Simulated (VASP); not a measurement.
Write the native input for VASP 6.6.1 that does the following.

* Task: single point
* Functional: PBE
* Potentials or basis: VASP PAW PBE potentials, release 64 (B, Al, As)
* Cutoff: 500 eV
* k mesh: 6 × 6 × 6
* Occupations: gaussian, width 0.01 eV
* Spin: no spin polarisation
* Dipole correction: no
* Further INCAR settings: ALGO = Normal; EDIFF = 1e-06; NBANDS = 16

The structure of AlBAs2 lies in POSCAR:

```
AlBAs2
1.0
    1.8940350388      1.0935216395      6.3615799357
   -1.8940350388      1.0935216395      6.3615799357
    0.0000000000     -2.1870432790      6.3615799357
B Al As
1 1 2
Direct
    0.9979097002     -0.0020902998     -0.0020902998
    0.4991464496      0.4991464496      0.4991464496
    0.3663836612      0.3663836612      0.3663836612
    0.8865601890      0.8865601890      0.8865601890
```

These files were run (other wordings do the same):

INCAR

```
SYSTEM = AlBAs2
ALGO     = Normal         ! electronic algorithm
EDIFF    = 1E-6           ! SCF threshold, eV
ENCUT    = 500            ! plane-wave cutoff, eV
GGA      = PE             ! functional
GGA_COMPAT= .False.      
ISIF     = 2              ! what is computed and relaxed
ISMEAR   = 0              ! smearing method
LASPH    = .True.         ! aspherical terms in the spheres
LCHARG   = .False.        ! write CHGCAR
LREAL    = .False.        ! projectors in reciprocal space
LWAVE    = .False.        ! write WAVECAR
NBANDS   = 16             ! bands
NELM     = 120            ! most SCF steps
PREC     = Accurate       ! precision mode
SIGMA    = 0.01           ! smearing width, eV
```

KPOINTS

```
k-points
0
Gamma
  6 6 6
  0 0 0
```

Potentials or basis: VASP PAW PBE potentials, release 64 (B, Al, As).

Command:

```console
$ cat potpaw_PBE.64/B/POTCAR potpaw_PBE.64/Al/POTCAR potpaw_PBE.64/As/POTCAR > POTCAR
$ mpirun -np 1 vasp_std > vasp.out
```

It gave:

```
Pressure               : -4.3 GPa
Largest force          : 0.206 eV/Å
Band gap on the k mesh : 0.16 eV
```

Caveat: the cell stands under tension; semilocal functionals underestimate gaps, and a narrow one can read as zero.

Run time: 100 s on 1 thread of Intel Xeon 8481C, on a shared host, peak memory 0.36 GiB.
